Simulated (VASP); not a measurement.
Write the native input for VASP 6.6.1 that does the following.

```
Task                   : single point
Functional             : PBE
Potentials or basis    : VASP PAW PBE potentials, release 64 (Be, Al)
Cutoff                 : 520 eV
k mesh                 : 6 × 6 × 2
Occupations            : gaussian, width 0.1 eV
Spin                   : no spin polarisation
Dipole correction      : no
Further INCAR settings : ALGO = Normal; EDIFF = 1e-07; NBANDS = 14
```

The structure of BeAl3 lies in POSCAR:

```
BeAl3
1.0
    2.8472565643     -0.0000000028      0.0000000000
   -1.4236282797      2.4657965172      0.0000000000
    0.0000000000      0.0000000000      8.4490392080
Be Al
1 3
Direct
    0.3333333333      0.6666666667      0.5000000000
    0.0000000000      0.0000000000      0.7246874680
    0.3333333333      0.6666666667      0.0000000000
    0.0000000000      0.0000000000      0.2753125320
```

The cell was generated, and may not be a known phase.

One way to write it, as run:

INCAR

```
SYSTEM = BeAl3
ALGO     = Normal         ! electronic algorithm
EDIFF    = 1E-7           ! SCF threshold, eV
ENCUT    = 520            ! plane-wave cutoff, eV
GGA      = PE             ! functional
ISIF     = 2              ! what is computed and relaxed
ISMEAR   = 0              ! smearing method
LASPH    = .TRUE.         ! aspherical terms in the spheres
LCHARG   = .FALSE.        ! write CHGCAR
LREAL    = .FALSE.        ! projectors in reciprocal space
LWAVE    = .FALSE.        ! write WAVECAR
NBANDS   = 14             ! bands
NELM     = 100            ! most SCF steps
PREC     = Accurate       ! precision mode
SIGMA    = 0.1            ! smearing width, eV
```

KPOINTS

```
k-points
0
G
  6 6 2
  0 0 0
```

Potentials or basis: VASP PAW PBE potentials, release 64 (Be, Al).

Command:

```sh
$ cat potpaw_PBE.64/Be/POTCAR potpaw_PBE.64/Al/POTCAR > POTCAR
$ mpirun -np 1 vasp_std > vasp.out
```

It gave:

```json
{
  "Pressure": "0.0 GPa",
  "Band gap on the k mesh": "zero (an odd number of electrons rules out a gap without spin polarisation)"
}
```

Caveat: the k points lie up to 0.42 Å⁻¹ apart, too coarse for converged energies and pressures of a metal.

It took 8.8 s on 1 thread of Oxide Virtual Turin-like Processor (shared host), peak memory 0.14 GiB.
